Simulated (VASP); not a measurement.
Write the native input for VASP 6.6.1 that does the following.

```
Task                   : single point
Functional             : LDA
Potentials or basis    : VASP PAW LDA potentials, release 64 (La)
Cutoff                 : 520 eV
k mesh                 : 7 × 7 × 10
Occupations            : fermi-dirac, width 0.1 eV
Spin                   : no spin polarisation
Dipole correction      : no
Further INCAR settings : ALGO = Normal; EDIFF = 1e-06; NBANDS = 24
```

The structure of La lies in POSCAR:

```
La
1.0
    5.9487360879      0.0000000000      0.0000000000
   -2.9743680439      5.1517565725      0.0000000000
    0.0000000000      0.0000000000      3.5638861281
La
3
Direct
    1.0000000000      1.0000000000      0.0000000000
    0.3333333333      0.6666666667      0.5000000000
    0.6666666667      0.3333333333      0.5000000000
```

This isn't the form of La at room conditions, which is double hcp.

These files were run (other wordings do the same):

INCAR

```
SYSTEM = La
ALGO = Normal
EDIFF = 1E-6
ENCUT = 520
ISIF = 2
ISMEAR = -1
LASPH = .True.
LCHARG = .False.
LREAL = .False.
LWAVE = .False.
NBANDS = 24
NELM = 100
PREC = Accurate
SIGMA = 0.1
```

KPOINTS

```
k-points
0
Gamma
  7 7 10
  0 0 0
```

Potentials or basis: VASP PAW LDA potentials, release 64 (La).

Run with:

```bash
$ cat potpaw_LDA.64/La/POTCAR > POTCAR
$ mpirun -np 1 vasp_std > vasp.out
```

Results of the run:

- Pressure: -3.0 GPa
- Band gap on the k mesh: zero (an odd number of electrons rules out a gap without spin polarisation)

Caveat: the cell stands under tension; spin-orbit coupling is left out, which moves the levels of the heavy elements.

Run time: 4.1 min on 1 thread of Intel Xeon 8259CL, with other jobs on the host, peak memory 0.28 GiB.
